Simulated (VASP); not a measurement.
# AlN (P6_3/mmc) in VASP: G0W0 quasiparticle levels with LDA

Aim: the G0W0 quasiparticle levels of AlN with LDA.

All numbers are computed with VASP 6.6.1; they aren't measurements. Logs are shortened: lines on timing, memory, paths and dates and some standing lists are left out, and cuts for length are marked.

## (1) The cell of the first run

The structure is hexagonal, space group P6_3/mmc (No. 194). The conventional cell has a = 2.833 Å, b = 2.833 Å, c = 4.841 Å, α = 90.00°, β = 90.00°, γ = 120.00°. Al (site symmetry -3m) has 6 N at 2.03 Å and 2 Al at 2.42 Å within 2.7 Å. N (site symmetry -6m2) has 6 Al at 2.03 Å within 2.7 Å.

## (2) G0W0 quasiparticle levels, LDA

Contents of POSCAR:

```
AlN
1.0
    2.8328531145      0.0000000000      0.0000000000
   -1.4164265572      2.4533227623      0.0000000000
    0.0000000000      0.0000000000      4.8410108402
Al N
2 2
Direct
    0.0000000000      0.0000000000      0.0000000000
    0.0000000000      0.0000000000      0.5000000000
    0.3333333333      0.6666666667      0.2500000000
    0.6666666667      0.3333333333      0.7500000000
```

Contents of INCAR.step1:

```
ALGO = Normal
EDIFF = 1E-8
ENCUT = 500
GGA = CA
ISMEAR = 0
LASPH = True
LCHARG = False
LREAL = False
LWAVE = True
NELM = 100
PREC = Accurate
SIGMA = 0.01
```

Contents of INCAR.step2:

```
ALGO = Exact
EDIFF = 1E-8
ENCUT = 500
GGA = CA
ISMEAR = 0
ISTART = 1
LASPH = True
LCHARG = False
LOPTICS = True
LREAL = False
LWAVE = True
NBANDS = 52
NELM = 1
PREC = Accurate
SIGMA = 0.01
```

Contents of INCAR.step3:

```
ALGO = EVGW0
EDIFF = 1E-8
ENCUT = 500
ENCUTGW = 60.0
GGA = CA
ISMEAR = 0
ISTART = 1
LASPH = True
LCHARG = False
LREAL = False
LWAVE = False
NBANDS = 52
NBANDSGW = 16
NELMGW = 1
NOMEGA = 48
PREC = Accurate
PRECFOCK = Fast
SIGMA = 0.01
```

Contents of KPOINTS:

```
k-points
0
Gamma
  6 6 4
```

Potentials or basis: VASP PAW LDA potentials, release 64 (Al_GW, N_GW).

Launch:

```sh
$ cat potpaw_LDA.64/Al_GW/POTCAR potpaw_LDA.64/N_GW/POTCAR > POTCAR
$ cp INCAR.step1 INCAR
$ mpirun -np 1 vasp_std > vasp.out
$ cp INCAR.step2 INCAR
$ mpirun -np 1 vasp_std > vasp.out
$ cp INCAR.step3 INCAR
$ mpirun -np 1 vasp_std > vasp.out
```

OUTCAR:

```text
EDIFF = 1E-8
   ENCUT = 500
   ENCUTGW = 60.0
   GGA = CA
   ISMEAR = 0
   ISTART = 1
   LASPH = True
   LREAL = False
   NELMGW = 1
   PREC = Accurate
   PRECFOCK = Fast

 ion  position               nearest neighbor table
   1  0.000  0.000  0.000-   3 2.03   4 2.03   3 2.03   4 2.03   4 2.03   3 2.03   2 2.42   2 2.42

   2  0.000  0.000  0.500-   3 2.03   4 2.03   3 2.03   4 2.03   4 2.03   3 2.03   1 2.42   1 2.42

   3  0.333  0.667  0.250-   1 2.03   2 2.03   1 2.03   2 2.03   1 2.03   2 2.03
   4  0.667  0.333  0.750-   1 2.03   2 2.03   1 2.03   2 2.03   1 2.03   2 2.03

  LATTYP: Found a hexagonal cell.
 ALAT       =     2.8328531145
 C/A-ratio  =     1.7088816979

  Lattice vectors:

 A1 = (   2.8328531145,   0.0000000000,   0.0000000000)
 A2 = (  -1.4164265572,   2.4533227623,   0.0000000000)
 A3 = (   0.0000000000,   0.0000000000,   4.8410108402)

Analysis of symmetry for initial positions (statically):
=====================================================================
 Subroutine PRICEL returns:
 Original cell was already a primitive cell.

 Routine SETGRP: Setting up the symmetry group for a
 hexagonal supercell.

 Subroutine GETGRP returns: Found 24 space group operations
 (whereof 12 operations were pure point group operations)
 out of a pool of 24 trial point group operations.

The static configuration has the point symmetry D_3d.
 The point group associated with its full space group is D_6h.

Analysis of symmetry for dynamics (positions and initial velocities):
=====================================================================
 Subroutine PRICEL returns:
 Original cell was already a primitive cell.

 Routine SETGRP: Setting up the symmetry group for a
 hexagonal supercell.

 Subroutine GETGRP returns: Found 24 space group operations
 (whereof 12 operations were pure point group operations)
 out of a pool of 24 trial point group operations.

The dynamic configuration has the point symmetry D_3d.
 The point group associated with its full space group is D_6h.

 Subroutine INISYM returns: Found 24 space group operations
 (whereof 12 operations are pure point group operations),
 and found     1 'primitive' translations
[... 59 lines left out ...]
  0.500000 -0.000000  0.000000      3.000000
  0.166667  0.166667  0.000000      6.000000
  0.333333  0.166667  0.000000     12.000000
[... 13 lines left out ...]
  0.333333  0.166667  0.500000     12.000000
  0.333333  0.333333  0.500000      2.000000
   k-points           NKPTS =     21   k-points in BZ     NKDIM =    144   number of bands    NBANDS=     52
   number of dos      NEDOS =    301   number of ions     NIONS =      4
   total plane-waves  NPLWV =  20736
   dimension x,y,z NGX =    24 NGY =   24 NGZ =   36
   dimension x,y,z NGXF=    48 NGYF=   48 NGZF=   72
   ions per type =               2   2
   NGX,Y,Z   is equivalent  to a cutoff of  14.08, 14.08, 12.36 a.u.
   NGXF,Y,Z  is equivalent  to a cutoff of  28.17, 28.17, 24.73 a.u.
 SYSTEM =  unknown system
   PREC   = accura    normal or accurate (medium, high low for compatibility)
   ISTART =      1    job   : 0-new  1-cont  2-samecut
   ICHARG =      0    charge: 1-file 2-atom 10-const
   ISPIN  =      1    spin polarized calculation?
   LNONCOLLINEAR =      F non collinear calculations
   LSORBIT =      F    spin-orbit coupling
   LASPH  =      T    aspherical Exc in radial PAW
   ENCUT  =  500.0 eV  36.75 Ry    6.06 a.u.   5.16  5.16  8.83*2*pi/ulx,y,z
   NELM   =     60;   NELMIN=  2; NELMDL=  0     # of ELM steps
   EDIFF  = 0.1E-07   stopping-criterion for ELM
   LREAL  =      F    real-space projection
   EDIFFG = 0.1E-06   stopping-criterion for IOM
   NSW    =      0    number of steps for IOM
   IBRION =     -1    ionic relax: 0-MD 1-quasi-New 2-CG
   NFREE  =      0    steps in history (QN), initial steepest desc. (CG)
   ISIF   =      0    stress and relaxation
   ISYM   =      3    0-nonsym 1-usesym 2-fastsym
   POTIM  = 0.5000    time-step for ionic-motion
   TEBEG  =    0.0;   TEEND  =   0.0 temperature during run
   PSTRESS=    0.0 pullay stress
   NELECT =      16.0000    total number of electrons
   NUPDOWN=      -1.0000    fix difference up-down
   EMIN   =  10.00;   EMAX   =-10.00  energy-range for DOS
   EFERMI =   0.00;   METHOD = LEGACY
   ISMEAR =     0;   SIGMA  =   0.01  broadening in eV -4-tet -1-fermi 0-gaus
   EFERMI_NEDOS =   21; number of points for ismear=-14 and -15
   IALGO  =     38    algorithm
   IMIX   =      4    mixing-type and parameters
     AMIX     =   0.40;   BMIX     =  1.00
     AMIX_MAG =   1.60;   BMIX_MAG =  1.00
  volume/ion in A,a.u.               =       8.41        56.76
  Fermi-wavevector in a.u.,A,eV,Ry     =   1.277840  2.414768 22.216622  1.632876
  Thomas-Fermi vector in A             =   2.410417
   LORBIT       =      0    0 simple, 1 ext, 2 COOP (PROOUT), +10 PAW based schemes
   GGA     = CA    functional components
   LHFCALC =     T    Hartree Fock is set to
   PRECFOCK=fast      Normal, Fast or Accurate (Low or Medium for compatibility)
   ENCUT4O =  -1.0   cutoff for four orbital integrals eV
   NKREDX  =     1    reduce k-point grid by
   NKREDY  =     1    reduce k-point grid by
   NKREDZ  =     1    reduce k-point grid by
   AEXX    =    1.0000 exact exchange contribution
   HFSCREEN=    0.0000 screening length (either q_TF or 0.3 A-1)
   HFSCREENC=   0.0000 screening length for correlation (either q_TF or 0.3 A-1)
   ENCUTFOCK=  -1.0 apply spherical cutoff to Coloumb kernel
   IVDW    =     0    specifies the selected vdW correction
   LEPSILON=     F    determine dielectric tensor
   LRPA    =     F    only Hartree local field effects (RPA)
   LRPAFORCE           =     F    calculate RPA forces
   ENCUTGW             =  60.0    cutoff for response function in eV
   ENCUTGWSOFT         =  48.0    soft cutoff for Coulomb kernel in GW response function in eV
   ENCUTLF             =  -1.0    cutoff for local field effects
   NELMGW              =     1    number of iterations in solving QP/BSE equation
   NELMHF              =     1    number of iterations in the inner HF iteration
   NKREDLFX            =     1    NKREDLFY  =   1   NKREDLFZ  =   1
 non-spin polarized calculation
 Gauss-broadening in eV      SIGMA  =   0.01
  energy-cutoff  :      500.00
  volume of cell :       33.64
 maximum number of plane-waves:       870
 NGX is ok and might be reduce to    24
  NGX = 12; NGY = 12; NGZ = 20
   NGX = 11   NGY = 11   NGZ = 17
 maximum number of plane-waves:        44
 NGX is ok and might be reduce to    10

 QP shifts <psi_nk| G(iteration)W_0 |psi_nk>: iteration 1
 for sc-GW calculations column KS-energies equals QP-energies in previous step
 and V_xc(KS)=  KS-energies - (<T + V_ion + V_H > + <T+V_H+V_ion>^1  + <V_x>^1)

 k-point   1 :       0.0000    0.0000    0.0000
  band No.  KS-energies  QP-energies   sigma(KS)   V_xc(KS)     V^pw_x(r,r')   Z            occupation Imag(sigma)

      1      -8.9025     -10.1292     -16.2528     -14.5856     -24.6768       0.7357       2.0000       1.3709
      2      -5.9074      -7.0091     -17.4635     -15.9859     -25.5288       0.7457       2.0000       1.0123
      3      -0.1726      -0.8541     -14.1426     -13.2228     -19.1639       0.7409       2.0000       0.2747
      4       7.6147       7.5876     -17.0227     -16.9887     -20.7231       0.7965       2.0000       0.0952
      5       7.6147       7.5876     -17.0227     -16.9887     -20.7231       0.7965       2.0000       0.0952
      6       7.9126       7.9588     -17.2584     -17.3161     -20.7101       0.8003       2.0000       0.0861
[... 395 lines left out ...]
      2      -4.7218      -5.7685     -18.0341     -16.6176     -25.9602       0.7390       2.0000       0.8442
      3       2.1319       1.5051     -14.7041     -13.8798     -19.1926       0.7604       2.0000       0.1820
      4       2.1319       1.5051     -14.7041     -13.8798     -19.1926       0.7604       2.0000       0.1820
      5       2.2636       1.7136     -14.7616     -14.0386     -19.2640       0.7608       2.0000       0.1814
      6       2.2636       1.7136     -14.7616     -14.0386     -19.2640       0.7608       2.0000       0.1814
[... 8 lines left out ...]
     15      20.6566      22.7027     -12.3933     -15.0120      -7.2616       0.7814       0.0000      -0.1647
     16      20.6566      22.7027     -12.3933     -15.0120      -7.2616       0.7814       0.0000      -0.1647
```

OUTCAR.step1:

```text
EDIFF = 1E-8
   ENCUT = 500
   GGA = CA
   ISMEAR = 0
[... 543 lines left out ...]
      0.00000      0.00000      0.00000        -0.000000      0.000000     -0.000000
      0.00000      0.00000      2.42051         0.000000      0.000000     -0.000000
     -0.00000      1.63555      1.21025        -0.000000      0.000000      0.000000
      1.41643      0.81777      3.63076         0.000000     -0.000000     -0.000000
 -----------------------------------------------------------------------------------
    total drift:                               -0.000000      0.000000     -0.000000

  FREE ENERGIE OF THE ION-ELECTRON SYSTEM (eV)
  ---------------------------------------------------
  free  energy   TOTEN  =       -31.8443050876 eV

  energy  without entropy=      -31.8443050876  energy(sigma->0) =      -31.84430509
```

Run time: 6.1 min. Hardware: 1 thread of Intel Xeon 8259CL, shared host; peak memory 0.46 GiB.

Results:

```yaml
Quasiparticle_gap: 6.15 eV
Least_direct_quasiparticle_gap: 6.49 eV
Band_gap_of_the_starting_levels_on_the_mesh: 4.90 eV
Least_direct_gap_of_the_starting_levels_on_the_mesh: 5.26 eV
```

Caveat: the k points lie up to 0.43 Å⁻¹ apart; bands, screening cutoff and mesh are small and nothing is extrapolated, so the quasiparticle values aren't converged.
